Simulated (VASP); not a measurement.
# Fe3Ge (Pm-3m) in VASP: further runs

The runs below take Fe3Ge through single point, relaxation of cell and atoms, with LDA.

Program: VASP 6.6.1. These are calculated values, not measurements. Logs are shortened: lines on timing, memory, paths and dates and some standing lists are left out, and cuts for length are marked.

**1. The cell of the first run**

It takes space group Pm-3m (No. 221, cubic). The conventional cell has a = 3.539 Å, b = 3.539 Å, c = 3.539 Å, α = 90.00°, β = 90.00°, γ = 90.00°. Fe (site symmetry 4/mmm) has 8 Fe at 2.50 Å and 4 Ge at 2.50 Å within 3.3 Å. Within 3.3 Å of Ge (site symmetry m-3m) lie 12 Fe at 2.50 Å.

**2. Single point, LDA, collinear spin, ferromagnetic start**

File INCAR:

```
ALGO     = Normal         # electronic algorithm
EDIFF    = 1E-6           # SCF threshold, eV
ENCUT    = 520            # plane-wave cutoff, eV
ISIF     = 2              # what is computed and relaxed
ISMEAR   = 1              # smearing method
ISPIN    = 2              # spin polarisation
LASPH    = True           # aspherical terms in the spheres
LCHARG   = False          # write CHGCAR
LMAXMIX  = 4              # l up to which the mixer works
LORBIT   = 11             # projections on sites
LREAL    = False          # projectors in reciprocal space
LWAVE    = False          # write WAVECAR
MAGMOM   = 3.5 3.5 3.5 0  # initial moments
NBANDS   = 31             # bands
NELM     = 150            # most SCF steps
PREC     = Accurate       # precision mode
SIGMA    = 0.1            # smearing width, eV
```

File KPOINTS:

```
k-points
0
Gamma
  6 6 6
```

File POSCAR:

```
Fe3Ge
1.0
    3.5393734330      0.0000000000      0.0000000000
    0.0000000000      3.5393734330      0.0000000000
    0.0000000000      0.0000000000      3.5393734330
Fe Ge
3 1
Direct
    0.0000000000      0.5000000000      0.5000000000
    0.5000000000      0.5000000000      0.0000000000
    0.5000000000      0.0000000000      0.5000000000
    0.0000000000      0.0000000000      0.0000000000
```

Potentials or basis: VASP PAW LDA potentials, release 64 (Fe, Ge_d).

Command:

```bash
$ cat potpaw_LDA.64/Fe/POTCAR potpaw_LDA.64/Ge_d/POTCAR > POTCAR
$ mpirun -np 1 vasp_std > vasp.out
```

OUTCAR:

```text
EDIFF = 1E-6
   ENCUT = 520
   ISIF = 2
   ISMEAR = 1
   ISPIN = 2
   LASPH = True
   LORBIT = 11
   LREAL = False
   NELM = 150
   PREC = Accurate

 ion  position               nearest neighbor table
   1  0.000  0.500  0.500-   2 2.50   3 2.50   4 2.50   2 2.50   4 2.50   3 2.50   4 2.50   4 2.50
                             2 2.50   3 2.50   2 2.50   3 2.50
   2  0.500  0.500  0.000-   1 2.50   3 2.50   4 2.50   1 2.50   3 2.50   3 2.50   4 2.50   3 2.50
                             1 2.50   4 2.50   1 2.50   4 2.50
   3  0.500  0.000  0.500-   1 2.50   2 2.50   4 2.50   2 2.50   4 2.50   1 2.50   2 2.50   2 2.50
                             1 2.50   4 2.50   4 2.50   1 2.50
   4  0.000  0.000  0.000-   1 2.50   2 2.50   3 2.50   1 2.50   3 2.50   1 2.50   2 2.50   1 2.50
                             2 2.50   3 2.50   3 2.50   2 2.50

  LATTYP: Found a simple cubic cell.
 ALAT       =     3.5393734330

  Lattice vectors:

 A1 = (   3.5393734330,   0.0000000000,   0.0000000000)
 A2 = (   0.0000000000,   3.5393734330,   0.0000000000)
 A3 = (   0.0000000000,   0.0000000000,   3.5393734330)

Analysis of symmetry for initial positions (statically):
=====================================================================
 Subroutine PRICEL returns:
 Original cell was already a primitive cell.

 Routine SETGRP: Setting up the symmetry group for a
 simple cubic supercell.

 Subroutine GETGRP returns: Found 48 space group operations
 (whereof 48 operations were pure point group operations)
 out of a pool of 48 trial point group operations.

The static configuration has the point symmetry O_h .

Analysis of symmetry for dynamics (positions and initial velocities):
=====================================================================
 Subroutine PRICEL returns:
 Original cell was already a primitive cell.

 Routine SETGRP: Setting up the symmetry group for a
 simple cubic supercell.

 Subroutine GETGRP returns: Found 48 space group operations
 (whereof 48 operations were pure point group operations)
 out of a pool of 48 trial point group operations.

The dynamic configuration has the point symmetry O_h .

Analysis of structural, dynamic, and magnetic symmetry:
=====================================================================
 Subroutine PRICEL returns:
 Original cell was already a primitive cell.

 Routine SETGRP: Setting up the symmetry group for a
 simple cubic supercell.

 Subroutine GETGRP returns: Found 48 space group operations
 (whereof 48 operations were pure point group operations)
 out of a pool of 48 trial point group operations.

The overall configuration has the point symmetry O_h .

 Subroutine INISYM returns: Found 48 space group operations
 (whereof 48 operations are pure point group operations),
 and found     1 'primitive' translations

----------------------------------------------------------------------------------------

                                     Primitive cell

  volume of cell :      44.3383

  direct lattice vectors                    reciprocal lattice vectors
     3.539373433  0.000000000  0.000000000     0.282535884  0.000000000  0.000000000
     0.000000000  3.539373433  0.000000000     0.000000000  0.282535884  0.000000000
     0.000000000  0.000000000  3.539373433     0.000000000  0.000000000  0.282535884

  length of vectors
     3.539373433  3.539373433  3.539373433     0.282535884  0.282535884  0.282535884

  position of ions in fractional coordinates (direct lattice)
     0.000000000  0.500000000  0.500000000
     0.500000000  0.500000000  0.000000000
     0.500000000  0.000000000  0.500000000
     0.000000000  0.000000000  0.000000000

  ion indices of the primitive-cell ions
   primitive index   ion index
                 1           1
                 2           2
                 3           3
                 4           4

----------------------------------------------------------------------------------------

 KPOINTS: k-points

Automatic generation of k-mesh.
 Grid dimensions read from file:
 generate k-points for:    6    6    6

 Generating k-lattice:

  Cartesian coordinates                     Fractional coordinates (reciprocal lattice)
     0.047089314  0.000000000  0.000000000     0.166666667  0.000000000  0.000000000
     0.000000000  0.047089314  0.000000000     0.000000000  0.166666667  0.000000000
     0.000000000  0.000000000  0.047089314     0.000000000  0.000000000  0.166666667

  Length of vectors
     0.047089314  0.047089314  0.047089314

  Shift w.r.t. Gamma in fractional coordinates (k-lattice)
     0.000000000  0.000000000  0.000000000

 Subroutine IBZKPT returns following result:
 ===========================================

 Found     20 irreducible k-points:

 Following reciprocal coordinates:
            Coordinates               Weight
  0.000000  0.000000  0.000000      1.000000
  0.166667  0.000000  0.000000      6.000000
  0.333333  0.000000  0.000000      6.000000
  0.500000  0.000000  0.000000      3.000000
  0.166667  0.166667  0.000000     12.000000
  0.333333  0.166667  0.000000     24.000000
[... 12 lines left out ...]
  0.500000  0.500000  0.333333      6.000000
  0.500000  0.500000  0.500000      1.000000
   k-points           NKPTS =     20   k-points in BZ     NKDIM =     20   number of bands    NBANDS=     31
   number of dos      NEDOS =    301   number of ions     NIONS =      4
   total plane-waves  NPLWV =  21952
   dimension x,y,z NGX =    28 NGY =   28 NGZ =   28
   dimension x,y,z NGXF=    56 NGYF=   56 NGZF=   56
   ions per type =               3   1
   NGX,Y,Z   is equivalent  to a cutoff of  13.15, 13.15, 13.15 a.u.
   NGXF,Y,Z  is equivalent  to a cutoff of  26.30, 26.30, 26.30 a.u.
 SYSTEM =  unknown system
   PREC   = accura    normal or accurate (medium, high low for compatibility)
   ISTART =      0    job   : 0-new  1-cont  2-samecut
   ICHARG =      2    charge: 1-file 2-atom 10-const
   ISPIN  =      2    spin polarized calculation?
   LNONCOLLINEAR =      F non collinear calculations
   LSORBIT =      F    spin-orbit coupling
   LASPH  =      T    aspherical Exc in radial PAW
   ENCUT  =  520.0 eV  38.22 Ry    6.18 a.u.   6.58  6.58  6.58*2*pi/ulx,y,z
   NELM   =    150;   NELMIN=  2; NELMDL= -5     # of ELM steps
   EDIFF  = 0.1E-05   stopping-criterion for ELM
   LREAL  =      F    real-space projection
   EDIFFG = 0.1E-04   stopping-criterion for IOM
   NSW    =      0    number of steps for IOM
   IBRION =     -1    ionic relax: 0-MD 1-quasi-New 2-CG
   NFREE  =      0    steps in history (QN), initial steepest desc. (CG)
   ISIF   =      2    stress and relaxation
   ISYM   =      2    0-nonsym 1-usesym 2-fastsym
   POTIM  = 0.5000    time-step for ionic-motion
   TEBEG  =    0.0;   TEEND  =   0.0 temperature during run
   PSTRESS=    0.0 pullay stress
   NELECT =      38.0000    total number of electrons
   NUPDOWN=      -1.0000    fix difference up-down
   EMIN   =  10.00;   EMAX   =-10.00  energy-range for DOS
   EFERMI =   0.00;   METHOD = LEGACY
   ISMEAR =     1;   SIGMA  =   0.10  broadening in eV -4-tet -1-fermi 0-gaus
   EFERMI_NEDOS =   21; number of points for ismear=-14 and -15
   IALGO  =     38    algorithm
   IMIX   =      4    mixing-type and parameters
     AMIX     =   0.40;   BMIX     =  1.00
     AMIX_MAG =   1.60;   BMIX_MAG =  1.00
  volume/ion in A,a.u.               =      11.08        74.80
  Fermi-wavevector in a.u.,A,eV,Ry     =   1.555045  2.938609 32.901134  2.418165
  Thomas-Fermi vector in A             =   2.659043
   LORBIT       =     11    0 simple, 1 ext, 2 COOP (PROOUT), +10 PAW based schemes
   GGA     = CA    functional components
   LHFCALC =     F    Hartree Fock is set to
   AEXX    =    0.0000 exact exchange contribution
   IVDW    =     0    specifies the selected vdW correction
   LEPSILON=     F    determine dielectric tensor
   LRPA    =     F    only Hartree local field effects (RPA)
 spin polarized calculation
 Methfessel and Paxton  Order N= 1 SIGMA  =   0.10
  energy-cutoff  :      520.00
  volume of cell :       44.34
 maximum number of plane-waves:      1222
 NGX is ok and might be reduce to    28

 number of electron      38.0000000 magnetization      10.5000000

 number of electron      37.9999979 magnetization       5.8647326

 Free energy of the ion-electron system (eV)
  ---------------------------------------------------
  ext. energy  EPLUGINS =         0.00000000
  ---------------------------------------------------
  free energy    TOTEN  =       -33.41115368 eV

  energy without entropy =      -33.41247077  energy(sigma->0) =      -33.41159271

 E-fermi :   8.0954     XC(G=0): -13.8073

 val. band max:        8.0737171565   @ k =   0.1667   0.1667   0.1667
 cond. band min:       8.1027324365   @ k =   0.3333   0.1667   0.1667
 fundamental gap:      0.0290152800
 Fermi energy:         8.0953842234

 spin component 1

 k-point     1 :       0.0000    0.0000    0.0000
  band No.  band energies     occupation
      1     -16.7173      1.00000
      2     -16.7173      1.00000
      3     -16.7080      1.00000
      4     -16.7080      1.00000
      5     -16.7080      1.00000
      6      -4.6610      1.00000
[... 23 lines left out ...]
     30      18.4167      0.00000
     31      21.8180      0.00000

 k-point     2 :       0.1667    0.0000    0.0000
  band No.  band energies     occupation
      1     -16.7157      1.00000
      2     -16.7104      1.00000
      3     -16.7076      1.00000
      4     -16.7071      1.00000
      5     -16.7071      1.00000
      6      -4.3483      1.00000
[... 604 lines left out ...]
 k-point    20 :       0.5000    0.5000    0.5000
  band No.  band energies     occupation
      1     -16.7190      1.00000
      2     -16.7190      1.00000
      3     -16.7190      1.00000
      4     -16.6770      1.00000
      5     -16.6770      1.00000
      6      -1.6825      1.00000
[... 23 lines left out ...]
     30      25.0134      0.00000
     31      25.0134      0.00000
 Fermi energy:         8.0953842234

 spin component 2

 k-point     1 :       0.0000    0.0000    0.0000
  band No.  band energies     occupation
      1     -16.7301      1.00000
      2     -16.7301      1.00000
      3     -16.7184      1.00000
      4     -16.7184      1.00000
      5     -16.7184      1.00000
      6      -4.4909      1.00000
[... 23 lines left out ...]
     30      18.7026      0.00000
     31      22.3054      0.00000

 k-point     2 :       0.1667    0.0000    0.0000
  band No.  band energies     occupation
      1     -16.7286      1.00000
      2     -16.7232      1.00000
      3     -16.7180      1.00000
      4     -16.7176      1.00000
      5     -16.7176      1.00000
      6      -4.1822      1.00000
[... 604 lines left out ...]
 k-point    20 :       0.5000    0.5000    0.5000
  band No.  band energies     occupation
      1     -16.7293      1.00000
      2     -16.7293      1.00000
      3     -16.7293      1.00000
      4     -16.6902      1.00000
      5     -16.6902      1.00000
      6      -1.3767      1.00000
[... 23 lines left out ...]
     30      25.1665      0.00000
     31      25.1665      0.00000

------------------------ aborting loop because EDIFF is reached ----------------------------------------

  FORCE on cell =-STRESS in cart. coord.  units (eV):
  Direction    XX          YY          ZZ          XY          YZ          ZX
  --------------------------------------------------------------------------------------
  -------------------------------------------------------------------------------------
  Total       -0.0345395     -0.0345395     -0.0345395     -0.0000000     -0.0000000      0.0000000
  in kB       -1.2480939     -1.2480939     -1.2480939     -0.0000000     -0.0000000      0.0000000
  external PRESSURE =      -1.2480939 kB  Pullay stress =       0.0000000 kB

 VOLUME and BASIS-vectors are now :
 -----------------------------------------------------------------------------
  energy-cutoff  :      520.00
  volume of cell :       44.34
      direct lattice vectors                 reciprocal lattice vectors
     3.539373433  0.000000000  0.000000000     0.282535884  0.000000000  0.000000000
     0.000000000  3.539373433  0.000000000     0.000000000  0.282535884  0.000000000
     0.000000000  0.000000000  3.539373433     0.000000000  0.000000000  0.282535884

 POSITION                                       TOTAL-FORCE (eV/Angst)
 -----------------------------------------------------------------------------------
      0.00000      1.76969      1.76969         0.000000      0.000000      0.000000
      1.76969      1.76969      0.00000         0.000000      0.000000      0.000000
      1.76969      0.00000      1.76969         0.000000      0.000000      0.000000
      0.00000      0.00000      0.00000         0.000000      0.000000      0.000000
 -----------------------------------------------------------------------------------
    total drift:                                0.000000      0.000000      0.000000

  FREE ENERGIE OF THE ION-ELECTRON SYSTEM (eV)
  ---------------------------------------------------
  free  energy   TOTEN  =       -33.4111536759 eV

  energy  without entropy=      -33.4124707745  energy(sigma->0) =      -33.41159271

 total charge

# of ion       s       p       d       tot
------------------------------------------
    1        0.470   0.581   6.391   7.442
    2        0.470   0.581   6.391   7.442
    3        0.470   0.581   6.391   7.442
    4        1.100   1.384  10.146  12.629
--------------------------------------------------
tot          2.509   3.127  29.318  34.954

 magnetization (x)

# of ion       s       p       d       tot
------------------------------------------
    1        0.004   0.009   1.937   1.950
    2        0.004   0.009   1.937   1.950
    3        0.004   0.009   1.937   1.950
    4        0.006  -0.110   0.019  -0.084
--------------------------------------------------
tot          0.019  -0.084   5.830   5.765
```

Run time: 31 s. Hardware: 1 thread of AMD EPYC 9R45 (Zen 5), shared host; peak memory 0.14 GiB.

Results:

| Property | Result |
| --- | --- |
| Free energy | -33.4112 eV |
| Pressure | -0.1 GPa |
| Net moment | 5.86 μB per cell |
| Site moments | Fe +1.95; Ge -0.08 μB |
| Valence electrons inside the program's atomic spheres | Fe 7.44; Ge 12.63 |

Levels at points of the mesh, in eV from the Fermi level:
Spin up:
| k point | band 20 | band 21 | band 22 | band 23 | band 24 | band 25 |
| --- | --- | --- | --- | --- | --- | --- |
| (0.00, 0.00, 0.00) | -0.96 | -0.23 | 0.13 | 0.13 | 0.13 | 4.12 |
| (0.50, 0.00, 0.00) | -1.40 | -0.83 | 0.13 | 3.69 | 3.69 | 4.74 |
| (0.50, 0.50, 0.00) | -1.42 | -1.21 | -1.10 | 0.81 | 0.81 | 5.80 |
| (0.50, 0.50, 0.50) | -1.50 | -0.52 | -0.15 | -0.15 | -0.15 | 0.65 |
Spin down:
```
           k point  band 14  band 15  band 16  band 17  band 18  band 19
(0.00, 0.00, 0.00)    -0.93    -0.93    -0.02    -0.02    -0.02     1.17
(0.50, 0.00, 0.00)    -1.17    -0.81    -0.62     0.06     0.06     0.14
(0.50, 0.50, 0.00)    -1.02    -1.02    -0.17    -0.03    -0.03     0.06
(0.50, 0.50, 0.50)    -1.10    -1.10    -0.12     0.07     0.07     0.07
```

**3. Relaxation of cell and atoms, LDA, collinear spin, ferromagnetic start**

This run uses another cell than the first one, of 12.26 Å³/atom.

File INCAR:

```
SYSTEM = Fe3Ge
  ALGO = Normal
  EDIFF = 1E-6
  EDIFFG = -0.02
  ENCUT = 600
  IBRION = 2
  ISIF = 3
  ISMEAR = 1
  ISPIN = 2
  LASPH = .True.
  LCHARG = .False.
  LMAXMIX = 4
  LORBIT = 11
  LREAL = .False.
  LWAVE = .False.
  MAGMOM = 3.5 3.5 3.5 0
  NELM = 150
  NSW = 80
  PREC = Accurate
  SIGMA = 0.1
```

File KPOINTS:

```
k-points
0
Gamma
  6 6 6
  0 0 0
```

File POSCAR:

```
Fe3Ge
1.0
    3.6605000000      0.0000000000      0.0000000000
    0.0000000000      3.6605000000      0.0000000000
    0.0000000000      0.0000000000      3.6605000000
Fe Ge
3 1
Direct
    0.0000000000      0.5000000000      0.5000000000
    0.5000000000      0.5000000000      0.0000000000
    0.5000000000      0.0000000000      0.5000000000
    0.0000000000      0.0000000000      0.0000000000
```

Potentials or basis: VASP PAW LDA potentials, release 64 (Fe, Ge_d).

Command:

```bash
$ cat potpaw_LDA.64/Fe/POTCAR potpaw_LDA.64/Ge_d/POTCAR > POTCAR
$ mpirun -np 1 vasp_std > vasp.out
```

Run time: 93 s. Hardware: 1 thread of AMD EPYC 9R45 (Zen 5), shared host; peak memory 0.16 GiB.

It converged, with:

```yaml
Free_energy: -33.4129 eV
Relaxed_volume: 11.08 Å³/atom
Relaxed_cell: a = 3.539 Å, b = 3.539 Å, c = 3.539 Å, α = 90.00°, β = 90.00°, γ = 90.00°
Space_group_after_relaxing_to_0.1_Å: Pm-3m (No. 221)
Energy_gained_by_relaxing: 74.9 meV/atom
Ionic_steps: 4
Pressure_after_relaxing: -0.1 GPa
Net_moment: 5.86 μB per cell
Site_moments: Fe +1.95; Ge -0.08 μB
Valence_electrons_inside_the_program's_atomic_spheres: Fe 7.44; Ge 12.63
```

Step by step:
| step | energy change (eV) | largest force (eV/Å) | pressure (GPa) | volume (Å³) |
| --- | --- | --- | --- | --- |
| 1 | 0.0000 | 0.0000 | -18.51 | 49.05 |
| 2 | 0.0405 | 0.0000 | 26.99 | 39.66 |
| 3 | -0.2996 | 0.0000 | 0.45 | 44.22 |
| 4 | -0.2997 | 0.0000 | -0.11 | 44.32 |

Final structure:
```
Fe Ge
1.0
     3.53891    0.00000    0.00000
     0.00000    3.53891    0.00000
     0.00000    0.00000    3.53891
Fe Ge
3 1
Direct
  0.00000 0.50000 0.50000
  0.50000 0.50000 0.00000
  0.50000 0.00000 0.50000
  0.00000 0.00000 0.00000
```

Levels at points of the mesh, in eV from the Fermi level:
Spin up:
```tsv
k point	band 20	band 21	band 22	band 23	band 24	band 25
(0.00, 0.00, 0.00)	-0.96	-0.23	0.13	0.13	0.13	4.12
(0.50, 0.00, 0.00)	-1.40	-0.83	0.13	3.69	3.69	4.74
(0.50, 0.50, 0.00)	-1.42	-1.21	-1.10	0.81	0.81	5.80
(0.50, 0.50, 0.50)	-1.50	-0.52	-0.15	-0.15	-0.15	0.66
```
Spin down:
```csv
k point,band 13,band 14,band 15,band 16,band 17,band 18,band 19,band 20
"(0.00, 0.00, 0.00)",-0.93,-0.93,-0.93,-0.02,-0.02,-0.02,1.17,1.17
"(0.50, 0.00, 0.00)",-1.17,-1.17,-0.81,-0.62,0.06,0.06,0.14,0.33
"(0.50, 0.50, 0.00)",-1.85,-1.02,-1.02,-0.17,-0.03,-0.03,0.06,0.51
"(0.50, 0.50, 0.50)",-1.10,-1.10,-1.10,-0.12,0.07,0.07,0.07,0.43
```
